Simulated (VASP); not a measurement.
## MgZn2TeSe2: single point with PBE

MgZn2TeSe2:

```
Mg Zn Te Se
1.0
     3.29990   -6.18242    0.00000
     3.29990    6.18242    0.00000
     0.00000    0.00000    3.72817
Mg Zn Te Se
1 2 1 2
Direct
  0.00000 0.00000 0.00000
  0.50000 0.00000 0.50000
  0.00000 0.50000 0.50000
  0.50000 0.50000 0.50000
  0.80094 0.19906 0.00000
  0.19906 0.80094 0.00000
```

The cell was generated, and may not be a known phase.

* Program: VASP 6.6.1
* Task: single point
* Functional: PBE
* Potentials or basis: VASP PAW PBE potentials, release 64 (Mg, Zn, Te, Se)
* Cutoff: 600 eV
* k mesh: 2 × 2 × 3
* Occupations: gaussian, width 0.15 eV
* Spin: no spin polarisation

| Quantity | Value |
| --- | --- |
| Pressure | 0.7 GPa |
| Largest force | 0.048 eV/Å |
| Band gap on the k mesh | zero (bands 22 and 23 overlap by 1.48 eV) |

Forces in eV/Å, atoms in the order of the input:
```
Mg   0.000  0.000  0.000
Zn   0.000  0.000  0.000
Zn   0.000  0.000  0.000
Te   0.000  0.000  0.000
Se   0.000 -0.048  0.000
Se   0.000  0.048  0.000
```

Stress tensor (GPa, compression positive):
```
0.54 0.00 0.00
0.00 0.65 0.00
0.00 0.00 0.76
```

Levels at points of the mesh, in eV from the Fermi level:
```csv
k point,band 18,band 19,band 20,band 21,band 22,band 23,band 24,band 25,band 26,band 27
"(0.00, 0.00, 0.00)",-2.71,-1.34,-1.09,-0.79,-0.78,0.93,2.05,3.29,4.34,4.72
"(0.50, 0.00, 0.00)",-1.89,-1.86,-1.83,-1.41,0.89,0.91,1.72,2.08,2.57,3.88
"(0.50, 0.50, 0.00)",-2.32,-1.99,-1.82,-0.83,0.27,0.86,1.13,2.93,3.23,3.96
```

Run time: 46 s on 1 thread of Intel(R) Xeon(R) Processor (Emerald Rapids), on a shared host, peak memory 0.31 GiB.

Caveat: the k points lie up to 0.56 Å⁻¹ apart, too coarse for converged energies and pressures of a metal; spin-orbit coupling is left out, which moves the levels of the heavy elements.
